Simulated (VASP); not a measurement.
# ReO3F in VASP: single point with PBE

Aim: the single point of ReO3F with PBE.

Program: VASP 6.6.1. These are calculated values, not measurements. Logs are shortened: lines on timing, memory, paths and dates and some standing lists are left out, and cuts for length are marked.

## Step 1: The cell of the first run

The cell holds a molecule in a box, 5 atoms: a = 11.090 Å, b = 11.090 Å, c = 11.090 Å, α = 90.00°, β = 90.00°, γ = 90.00°.

## Step 2: Single point, PBE, non-collinear spin, zero start, spin-orbit coupling

INCAR

```
  PREC = Accurate
  ENCUT = 1010
  EDIFF = 1E-6
  ISMEAR = 0
  SIGMA = 0.01
  LREAL = False
  LASPH = True
  NELM = 200
  ALGO = Normal
  ISIF = 2
  LWAVE = False
  LCHARG = False
  LNONCOLLINEAR = True
  MAGMOM = 0 0 0 0 0 0 0 0 0 0 0 0 0 0 0
  LORBIT = 11
  LSORBIT = True
  GGA_COMPAT = False
  LORBMOM = True
  LMAXMIX = 4
  GGA = PE
  NBANDS = 55
  NELMDL = -8
```

KPOINTS

```
Automatic mesh
0
Gamma
  1 1 1
```

POSCAR

```
ReO3F
1.0
   11.0900000000      0.0000000000      0.0000000000
    0.0000000000     11.0900000000      0.0000000000
    0.0000000000      0.0000000000     11.0900000000
Re O F
1 3 1
Direct
    0.5029738500      0.4967421100      0.5029738500
    0.5939450000      0.5826041500      0.5939450000
    0.4171118100      0.4057709600      0.5939450000
    0.5939450000      0.4057709600      0.4171118100
    0.4057709600      0.5939450000      0.4057709600
```

Potentials or basis: VASP PAW PBE potentials, release 64 (Re_sv_GW, O_h, F_h).

Launch:

```
$ cat potpaw_PBE.64/Re_sv_GW/POTCAR potpaw_PBE.64/O_h/POTCAR potpaw_PBE.64/F_h/POTCAR > POTCAR
$ mpirun -np 1 vasp_ncl > vasp.out
```

OUTCAR:

```text
PREC = Accurate
   ENCUT = 1010
   EDIFF = 1E-6
   ISMEAR = 0
   LREAL = False
   LASPH = True
   NELM = 200
   ISIF = 2
   LNONCOLLINEAR = True
   LORBIT = 11
   LSORBIT = True
   GGA = PE
   NELMDL = -8

 ion  position               nearest neighbor table
   1  0.503  0.497  0.503-   3 1.72   4 1.72   2 1.72   5 1.87
   2  0.594  0.583  0.594-   1 1.72
   3  0.417  0.406  0.594-   1 1.72
   4  0.594  0.406  0.417-   1 1.72
   5  0.406  0.594  0.406-   1 1.87

  LATTYP: Found a simple cubic cell.
 ALAT       =    11.0900000000

  Lattice vectors:

 A1 = (  11.0900000000,   0.0000000000,   0.0000000000)
 A2 = (   0.0000000000,  11.0900000000,   0.0000000000)
 A3 = (   0.0000000000,   0.0000000000,  11.0900000000)

Analysis of symmetry for initial positions (statically):
=====================================================================
 Subroutine PRICEL returns:
 Original cell was already a primitive cell.

 Routine SETGRP: Setting up the symmetry group for a
 simple cubic supercell.

 Subroutine GETGRP returns: Found  6 space group operations
 (whereof  2 operations were pure point group operations)
 out of a pool of 48 trial point group operations.

The static configuration has the point symmetry C_1h.
 The point group associated with its full space group is C_3v.

Analysis of symmetry for dynamics (positions and initial velocities):
=====================================================================
 Subroutine PRICEL returns:
 Original cell was already a primitive cell.

 Routine SETGRP: Setting up the symmetry group for a
 simple cubic supercell.

 Subroutine GETGRP returns: Found  6 space group operations
 (whereof  2 operations were pure point group operations)
 out of a pool of 48 trial point group operations.

The dynamic configuration has the point symmetry C_1h.
 The point group associated with its full space group is C_3v.

Analysis of structural, dynamic, and magnetic symmetry:
=====================================================================
 Subroutine PRICEL returns:
 Original cell was already a primitive cell.

 Routine SETGRP: Setting up the symmetry group for a
 simple cubic supercell.

 Subroutine GETGRP returns: Found  6 space group operations
 (whereof  2 operations were pure point group operations)
 out of a pool of 48 trial point group operations.
[... 238 lines left out ...]
  1         0.000  -0.000  -0.000  -0.000
  2        -0.000   0.000   0.000  -0.000
  3         0.000   0.000   0.000   0.000
  4         0.000   0.000   0.000   0.000
  5         0.000   0.000   0.000   0.000
 ------------------------------------------------
            0.000  -0.000  -0.000   0.000

 orbital moment (y)

 # of ion     p       d       f       tot
 ------------------------------------------------
  1         0.000  -0.000  -0.000  -0.000
  2         0.000   0.000   0.000   0.000
  3        -0.000   0.000   0.000  -0.000
  4         0.000   0.000   0.000   0.000
  5         0.000   0.000   0.000   0.000
 ------------------------------------------------
            0.000  -0.000  -0.000   0.000

 orbital moment (z)

 # of ion     p       d       f       tot
 ------------------------------------------------
  1         0.000   0.000   0.000   0.000
  2         0.000   0.000   0.000   0.000
  3        -0.000   0.000   0.000  -0.000
  4         0.000   0.000   0.000   0.000
  5         0.000   0.000   0.000   0.000
 ------------------------------------------------
           -0.000   0.000   0.000   0.000

 Spin-Orbit-Coupling matrix elements

 Ion:    1  E_soc:     -3.3621657
 l=   1
     0.0000000    -0.5289165    -0.5289165
    -0.5289165     0.0000000    -0.5289165
    -0.5289165    -0.5289165     0.0000000
 l=   2
     0.0000000    -0.0067032     0.0000000    -0.0067032    -0.0247442
    -0.0067032     0.0000000    -0.0185581    -0.0067032    -0.0061860
     0.0000000    -0.0185581     0.0000000    -0.0185581     0.0000000
    -0.0067032    -0.0067032    -0.0185581     0.0000000    -0.0061860
    -0.0247442    -0.0061860     0.0000000    -0.0061860     0.0000000
 l=   3
     0.0000000    -0.0000008     0.0000000     0.0000000     0.0000000    -0.0000033     0.0000107
    -0.0000008     0.0000000    -0.0000013     0.0000000    -0.0000013    -0.0000022    -0.0000008
     0.0000000    -0.0000013     0.0000000     0.0000071    -0.0000056     0.0000012     0.0000000
     0.0000000     0.0000000     0.0000071     0.0000000     0.0000071     0.0000000     0.0000000
[... 69 lines left out ...]
 l=   2
     0.0000000     0.0000000     0.0000000     0.0000000     0.0000000
     0.0000000     0.0000000     0.0000000     0.0000000     0.0000000
     0.0000000     0.0000000     0.0000000     0.0000000     0.0000000
     0.0000000     0.0000000     0.0000000     0.0000000     0.0000000
     0.0000000     0.0000000     0.0000000     0.0000000     0.0000000
 l=   3
     0.0000000     0.0000000     0.0000000     0.0000000     0.0000000     0.0000000     0.0000000
     0.0000000     0.0000000     0.0000000     0.0000000     0.0000000     0.0000000     0.0000000
     0.0000000     0.0000000     0.0000000     0.0000000     0.0000000     0.0000000     0.0000000
     0.0000000     0.0000000     0.0000000     0.0000000     0.0000000     0.0000000     0.0000000
     0.0000000     0.0000000     0.0000000     0.0000000     0.0000000     0.0000000     0.0000000
     0.0000000     0.0000000     0.0000000     0.0000000     0.0000000     0.0000000     0.0000000
     0.0000000     0.0000000     0.0000000     0.0000000     0.0000000     0.0000000     0.0000000

 total charge

# of ion       s       p       d       f       tot
--------------------------------------------------
    1        3.062   6.122   4.045   0.334  13.563
    2        1.082   2.258   0.000   0.000   3.339
    3        1.082   2.258   0.000   0.000   3.339
    4        1.082   2.258   0.000   0.000   3.339
    5        1.307   3.170   0.000   0.000   4.477
--------------------------------------------------
tot          7.613  16.065   4.045   0.334  28.057

 magnetization (x)

# of ion       s       p       d       f       tot
--------------------------------------------------
    1       -0.000   0.000   0.000   0.000  -0.000
    2       -0.000  -0.000   0.000   0.000  -0.000
    3        0.000   0.000   0.000   0.000   0.000
    4        0.000   0.000   0.000   0.000   0.000
    5        0.000   0.000   0.000   0.000   0.000
--------------------------------------------------
tot         -0.000  -0.000   0.000   0.000  -0.000

 magnetization (y)

# of ion       s       p       d       f       tot
--------------------------------------------------
    1        0.000   0.000   0.000   0.000   0.000
    2        0.000   0.000   0.000   0.000   0.000
    3       -0.000  -0.000   0.000   0.000  -0.000
    4        0.000   0.000   0.000   0.000   0.000
    5        0.000   0.000   0.000   0.000   0.000
--------------------------------------------------
tot          0.000   0.000   0.000   0.000   0.000

 magnetization (z)

# of ion       s       p       d       f       tot
--------------------------------------------------
    1        0.000   0.000   0.000  -0.000   0.000
    2        0.000   0.000   0.000   0.000   0.000
    3       -0.000  -0.000   0.000   0.000  -0.000
    4        0.000   0.000   0.000   0.000   0.000
    5       -0.000   0.000   0.000   0.000  -0.000
--------------------------------------------------
tot          0.000   0.000   0.000  -0.000   0.000
```

stdout:

```text
POSCAR found type information on POSCAR ReO F
 POSCAR found :  3 types and       5 ions
 scaLAPACK will be used
 LDA part: xc-table for (Slater+PW92), standard interpolation
 POSCAR, INCAR and KPOINTS ok, starting setup
 FFT: planning ... GRIDC
 FFT: planning ... GRID_SOFT
 FFT: planning ... GRID
 WAVECAR not read
 entering main loop
```

It took 49 min on 1 thread of Intel Xeon Platinum 8488C (Sapphire Rapids), shared host; peak memory 8.9 GiB.

What came out:

```yaml
Free_energy: -41.0988 eV
Largest_force: 0.364 eV/Å
Net_moment: 0.00 μB per cell
Valence_electrons_inside_the_program's_atomic_spheres: Re 13.56; O 3.34; F 4.48
```

Forces on the atoms (eV/Å):
```
Re   0.149 -0.149  0.149
O   -0.240 -0.134 -0.240
O    0.134  0.240 -0.240
O   -0.240  0.240  0.134
F    0.197 -0.197  0.197
```

Moments on the atoms (μB; x, y, z):
```
Re  0.00 0.00 0.00
O   0.00 0.00 0.00
O   0.00 0.00 0.00
O   0.00 0.00 0.00
F   0.00 0.00 0.00
```
